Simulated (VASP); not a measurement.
# Pt (Fm-3m) in VASP: notebook

Runs on Pt. Level: PBE. Tasks: single point.

All numbers are computed with VASP 6.6.1; they aren't measurements. Logs are shortened: lines on timing, memory, paths and dates and some standing lists are left out, and cuts for length are marked.

## (1) The cell of the first run

It takes space group Fm-3m (No. 225, cubic). Conventional cell: a = 3.842 Å, b = 3.842 Å, c = 3.842 Å, α = 90.00°, β = 90.00°, γ = 90.00°. Within 3.6 Å of Pt (site symmetry m-3m) lie 12 Pt at 2.72 Å.

## (2) Single point, PBE

Contents of INCAR:

```
  PREC = Accurate
  ENCUT = 500
  EDIFF = 1E-6
  ISMEAR = 0
  SIGMA = 0.05
  LREAL = F
  LASPH = T
  NELM = 120
  ALGO = Normal
  ISIF = 2
  LWAVE = F
  LCHARG = F
  GGA = PE
  NBANDS = 11
  GGA_COMPAT = F
```

Contents of KPOINTS:

```
Automatic mesh
0
Gamma
  18 18 18
```

Contents of POSCAR:

```
Pt
1.0
    0.0000000000      1.9208704006      1.9208704006
    1.9208704006      0.0000000000      1.9208704006
    1.9208704006      1.9208704006      0.0000000000
Pt
1
Direct
    0.0000000000      0.0000000000      0.0000000000
```

Potentials or basis: VASP PAW PBE potentials, release 64 (Pt).

Launch:

```
> cat potpaw_PBE.64/Pt/POTCAR > POTCAR
> mpirun -np 1 vasp_std > vasp.out
```

OUTCAR:

```text
PREC = Accurate
   ENCUT = 500
   EDIFF = 1E-6
   ISMEAR = 0
   LREAL = F
   LASPH = T
   NELM = 120
   ISIF = 2
   GGA = PE

 ion  position               nearest neighbor table
   1  0.000  0.000  0.000-

  LATTYP: Found a face centered cubic cell.
 ALAT       =     3.8417408012

  Lattice vectors:

 A1 = (   0.0000000000,   1.9208704006,   1.9208704006)
 A2 = (   1.9208704006,   0.0000000000,   1.9208704006)
 A3 = (   1.9208704006,   1.9208704006,   0.0000000000)

Analysis of symmetry for initial positions (statically):
=====================================================================
 Subroutine PRICEL returns:
 Original cell was already a primitive cell.

 Routine SETGRP: Setting up the symmetry group for a
 face centered cubic supercell.

 Subroutine GETGRP returns: Found 48 space group operations
 (whereof 48 operations were pure point group operations)
 out of a pool of 48 trial point group operations.

The static configuration has the point symmetry O_h .

Analysis of symmetry for dynamics (positions and initial velocities):
=====================================================================
 Subroutine PRICEL returns:
 Original cell was already a primitive cell.

 Routine SETGRP: Setting up the symmetry group for a
 face centered cubic supercell.

 Subroutine GETGRP returns: Found 48 space group operations
 (whereof 48 operations were pure point group operations)
 out of a pool of 48 trial point group operations.

The dynamic configuration has the point symmetry O_h .

 Subroutine INISYM returns: Found 48 space group operations
 (whereof 48 operations are pure point group operations),
 and found     1 'primitive' translations

----------------------------------------------------------------------------------------

                                     Primitive cell

  volume of cell :      14.1750

  direct lattice vectors                    reciprocal lattice vectors
     0.000000000  1.920870401  1.920870401    -0.260298665  0.260298665  0.260298665
     1.920870401  0.000000000  1.920870401     0.260298665 -0.260298665  0.260298665
     1.920870401  1.920870401  0.000000000     0.260298665  0.260298665 -0.260298665

  length of vectors
     2.716520972  2.716520972  2.716520972     0.450850512  0.450850512  0.450850512

  position of ions in fractional coordinates (direct lattice)
     0.000000000  0.000000000  0.000000000

  ion indices of the primitive-cell ions
   primitive index   ion index
                 1           1

[... 77 lines left out ...]
   ISIF   =      2    stress and relaxation
   ISYM   =      2    0-nonsym 1-usesym 2-fastsym
   POTIM  = 0.5000    time-step for ionic-motion
   TEBEG  =    0.0;   TEEND  =   0.0 temperature during run
   PSTRESS=    0.0 pullay stress
   NELECT =      10.0000    total number of electrons
   NUPDOWN=      -1.0000    fix difference up-down
   EMIN   =  10.00;   EMAX   =-10.00  energy-range for DOS
   EFERMI =   0.00;   METHOD = LEGACY
   ISMEAR =     0;   SIGMA  =   0.05  broadening in eV -4-tet -1-fermi 0-gaus
   EFERMI_NEDOS =   21; number of points for ismear=-14 and -15
   IALGO  =     38    algorithm
   IMIX   =      4    mixing-type and parameters
     AMIX     =   0.40;   BMIX     =  1.00
     AMIX_MAG =   1.60;   BMIX_MAG =  1.00
  volume/ion in A,a.u.               =      14.18        95.66
  Fermi-wavevector in a.u.,A,eV,Ry     =   1.457360  2.754011 28.897379  2.123897
  Thomas-Fermi vector in A             =   2.574170
   LORBIT       =      0    0 simple, 1 ext, 2 COOP (PROOUT), +10 PAW based schemes
   GGA     = PE    functional components
   LHFCALC =     F    Hartree Fock is set to
   AEXX    =    0.0000 exact exchange contribution
   IVDW    =     0    specifies the selected vdW correction
   LEPSILON=     F    determine dielectric tensor
   LRPA    =     F    only Hartree local field effects (RPA)
 non-spin polarized calculation
 Gauss-broadening in eV      SIGMA  =   0.05
  energy-cutoff  :      500.00
  volume of cell :       14.18
 maximum number of plane-waves:       370
   NGX =  9   NGY =  9   NGZ =  9

 number of electron      10.0000000 magnetization

 number of electron       9.9999999 magnetization

 Free energy of the ion-electron system (eV)
  ---------------------------------------------------
  ext. energy  EPLUGINS =         0.00000000
  ---------------------------------------------------
  free energy    TOTEN  =        -5.96819734 eV

  energy without entropy =       -5.96561906  energy(sigma->0) =       -5.96690820

 E-fermi :  12.5068     XC(G=0): -13.8661

 val. band max:       12.5049690018   @ k =  -0.3889   0.3889   0.1667
 cond. band min:      12.5099415746   @ k =  -0.3333   0.3889   0.1111
 fundamental gap:      0.0049725727
 Fermi energy:        12.5068307944

 k-point     1 :       0.0000    0.0000    0.0000
  band No.  band energies     occupation
      1       1.5655      2.00000
      2       8.3103      2.00000
      3       8.3103      2.00000
      4       8.3103      2.00000
      5      10.6968      2.00000
      6      10.6968      2.00000
      7      26.9374      0.00000
      8      32.2594      0.00000
      9      32.2594      0.00000
     10      32.2594      0.00000
     11      37.8368      0.00000
[... 309 lines left out ...]
 k-point    24 :      -0.2222    0.0556    0.0000
  band No.  band energies     occupation
      1       3.7137      2.00000
      2       7.7664      2.00000
      3       8.7354      2.00000
      4       8.8100      2.00000
      5      10.4666      2.00000
      6      11.2272      2.00000
      7      26.4942      0.00000
      8      29.1957      0.00000
      9      34.2055      0.00000
     10      35.4934      0.00000
     11      36.7387      0.00000

 [... further k-points ...]

------------------------ aborting loop because EDIFF is reached ----------------------------------------

  FORCE on cell =-STRESS in cart. coord.  units (eV):
  Direction    XX          YY          ZZ          XY          YZ          ZX
  --------------------------------------------------------------------------------------
  -------------------------------------------------------------------------------------
  Total        2.7663654      2.7663654      2.7663654      0.0000000      0.0000000      0.0000000
  in kB      312.6769961    312.6769961    312.6769961      0.0000000      0.0000000      0.0000000
  external PRESSURE =     312.6769961 kB  Pullay stress =       0.0000000 kB

 VOLUME and BASIS-vectors are now :
 -----------------------------------------------------------------------------
  energy-cutoff  :      500.00
  volume of cell :       14.18
      direct lattice vectors                 reciprocal lattice vectors
     0.000000000  1.920870401  1.920870401    -0.260298665  0.260298665  0.260298665
     1.920870401  0.000000000  1.920870401     0.260298665 -0.260298665  0.260298665
     1.920870401  1.920870401  0.000000000     0.260298665  0.260298665 -0.260298665

 POSITION                                       TOTAL-FORCE (eV/Angst)
 -----------------------------------------------------------------------------------
      0.00000      0.00000      0.00000         0.000000      0.000000      0.000000
 -----------------------------------------------------------------------------------
    total drift:                                0.000000      0.000000      0.000000

  FREE ENERGIE OF THE ION-ELECTRON SYSTEM (eV)
  ---------------------------------------------------
  free  energy   TOTEN  =        -5.9681973428 eV

  energy  without entropy=       -5.9656190625  energy(sigma->0) =       -5.96690820
```

OSZICAR:

```text
N       E                     dE             d eps       ncg     rms          rms(c)
DAV:   1     0.386236242426E+02    0.38624E+02   -0.52408E+03  4394   0.822E+02
DAV:   2    -0.577540287417E+01   -0.44399E+02   -0.42803E+02  4947   0.175E+02
DAV:   3    -0.633422600997E+01   -0.55882E+00   -0.55663E+00  5042   0.188E+01
DAV:   4    -0.633637255406E+01   -0.21465E-02   -0.21463E-02  5007   0.137E+00
DAV:   5    -0.633638871688E+01   -0.16163E-04   -0.16162E-04  5078   0.108E-01    0.156E+01
DAV:   6    -0.601989540253E+01    0.31649E+00   -0.62704E-01  4674   0.649E+00    0.830E+00
DAV:   7    -0.597230165801E+01    0.47594E-01   -0.16581E-01  4953   0.325E+00    0.255E+00
DAV:   8    -0.596840517880E+01    0.38965E-02   -0.89427E-03  4677   0.838E-01    0.582E-01
DAV:   9    -0.596819203740E+01    0.21314E-03   -0.20400E-04  4836   0.129E-01    0.315E-02
DAV:  10    -0.596819727033E+01   -0.52329E-05   -0.48184E-06  5798   0.161E-02    0.203E-03
DAV:  11    -0.596819734276E+01   -0.72430E-07   -0.39908E-08  2670   0.187E-03
   1 F= -.59681973E+01 E0= -.59669082E+01  d E =-.257828E-02
```

stdout:

```text
POSCAR found type information on POSCAR Pt
 POSCAR found :  1 types and       1 ions
 scaLAPACK will be used
 LDA part: xc-table for (Slater+PW92), standard interpolation
 POSCAR, INCAR and KPOINTS ok, starting setup
 FFT: planning ... GRIDC
 FFT: planning ... GRID_SOFT
 FFT: planning ... GRID
 WAVECAR not read
 entering main loop
```

Run time: 20 s. Hardware: 1 thread of Intel Xeon 8481C, shared host; peak memory 0.15 GiB.

Results:

| Item | Value |
| --- | --- |
| Free energy | -5.9682 eV |
| Pressure | 31.3 GPa |
| Band gap on the k mesh | zero (bands 5 and 6 overlap by 2.49 eV) |

Levels at points of the mesh, in eV from the Fermi level:
| k point | band 1 | band 2 | band 3 | band 4 | band 5 | band 6 | band 7 | band 8 | band 9 | band 10 |
| --- | --- | --- | --- | --- | --- | --- | --- | --- | --- | --- |
| (0.00, 0.00, 0.00) | -10.94 | -4.20 | -4.20 | -4.20 | -1.81 | -1.81 | 14.43 | 19.75 | 19.75 | 19.75 |
| (0.50, 0.00, 0.00) | -8.01 | -4.28 | -4.28 | -0.74 | 0.05 | 0.05 | 6.34 | 14.02 | 19.39 | 19.39 |
| (0.50, 0.50, 0.00) | -7.80 | -7.31 | 0.01 | 0.56 | 0.56 | 1.66 | 9.58 | 11.58 | 11.58 | 20.92 |

Caveat: the cell stands under pressure; spin-orbit coupling is left out, which moves the levels of the heavy elements.

## (3) Single point, PBE

This run uses another cell than the first one, of 15.08 Å³/atom.

Contents of INCAR:

```
SYSTEM = Pt
PREC = Accurate
ENCUT = 500
EDIFF = 1E-6
ISMEAR = 0
SIGMA = 0.05
LREAL = .False.
LASPH = .True.
NELM = 120
ALGO = Normal
ISIF = 2
LWAVE = .False.
LCHARG = .False.
GGA = PE
NBANDS = 11
GGA_COMPAT = .False.
```

Contents of KPOINTS:

```
regular mesh
0
Gamma
  18 18 18
  0 0 0
```

Contents of POSCAR:

```
Pt
1.0
    0.0000000000      1.9609000000      1.9609000000
    1.9609000000      0.0000000000      1.9609000000
    1.9609000000      1.9609000000      0.0000000000
Pt
1
Direct
    0.0000000000      0.0000000000      0.0000000000
```

Potentials or basis: VASP PAW PBE potentials, release 64 (Pt).

Launch:

```
> cat potpaw_PBE.64/Pt/POTCAR > POTCAR
> mpirun -np 1 vasp_std > vasp.out
```

It took 22 s on 1 thread of Intel Xeon 8481C, shared host; peak memory 0.15 GiB.

Results (log left out):

* Free energy: -6.0801 eV
* Pressure: 9.5 GPa
* Band gap on the k mesh: zero (bands 5 and 6 overlap by 2.23 eV)

Levels at points of the mesh, in eV from the Fermi level:
| k point | band 2 | band 3 | band 4 | band 5 | band 6 | band 7 | band 8 | band 9 |
| --- | --- | --- | --- | --- | --- | --- | --- | --- |
| (0.00, 0.00, 0.00) | -3.79 | -3.79 | -3.79 | -1.64 | -1.64 | 14.64 | 19.60 | 19.60 |
| (0.50, 0.00, 0.00) | -3.86 | -3.86 | -0.48 | 0.03 | 0.03 | 5.84 | 14.20 | 18.98 |
| (0.50, 0.50, 0.00) | -6.63 | 0.00 | 0.49 | 0.49 | 1.78 | 8.88 | 11.39 | 11.39 |

Caveat: the cell stands under pressure; spin-orbit coupling is left out, which moves the levels of the heavy elements.
